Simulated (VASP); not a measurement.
Wanted: the native input for a VASP 6.6.1 run.

| Item | Value |
| --- | --- |
| Task | single point |
| Functional | PBE |
| Potentials or basis | VASP PAW PBE potentials, release 64 (In_d, P) |
| Cutoff | 520 eV |
| k mesh | 9 × 9 × 4 |
| Occupations | gaussian, width 0.05 eV |
| Spin | no spin polarisation |
| Dipole correction | no |
| Further INCAR settings | ALGO = Normal; EDIFF = 1e-07; NBANDS = 36 |

The structure of InP lies in POSCAR:

```
InP
1.0
    2.9800342010     -2.9800342010      0.0000000000
    2.9800342010      0.0000000000     -2.9800342010
    5.9600684020      5.9600684020      5.9600684020
In P
3 3
Direct
    0.6666666667      0.6666666667      0.3333333333
    0.0000000000      0.0000000000      0.0000000000
    0.3333333333      0.3333333333      0.6666666667
    0.6666666667      0.6666666667      0.0833333333
    1.0000000000      1.0000000000      0.7500000000
    0.3333333333      0.3333333333      0.4166666667
```

These files were run (other wordings do the same):

INCAR

```
SYSTEM = InP
ALGO     = Normal         ! electronic algorithm
EDIFF    = 1E-7           ! SCF threshold, eV
ENCUT    = 520            ! plane-wave cutoff, eV
GGA      = PE             ! functional
ISIF     = 2              ! what is computed and relaxed
ISMEAR   = 0              ! smearing method
LASPH    = .TRUE.         ! aspherical terms in the spheres
LCHARG   = .FALSE.        ! write CHGCAR
LREAL    = .FALSE.        ! projectors in reciprocal space
LWAVE    = .FALSE.        ! write WAVECAR
NBANDS   = 36             ! bands
NELM     = 80             ! most SCF steps
PREC     = Accurate       ! precision mode
SIGMA    = 0.05           ! smearing width, eV
```

KPOINTS

```
k-points
0
G
  9 9 4
  0 0 0
```

Potentials or basis: VASP PAW PBE potentials, release 64 (In_d, P).

Command:

```console
$ cat potpaw_PBE.64/In_d/POTCAR potpaw_PBE.64/P/POTCAR > POTCAR
$ mpirun -np 1 vasp_std > vasp.out
```

It gave:

| Quantity | Value |
| --- | --- |
| Pressure | -0.1 GPa |
| Band gap on the k mesh | 0.44 eV |

Caveat: semilocal functionals underestimate gaps, and a narrow one can read as zero; spin-orbit coupling is left out, which moves the levels of the heavy elements.

It took 6.9 min on 1 thread of Intel Xeon 8259CL (shared host), peak memory 0.37 GiB.
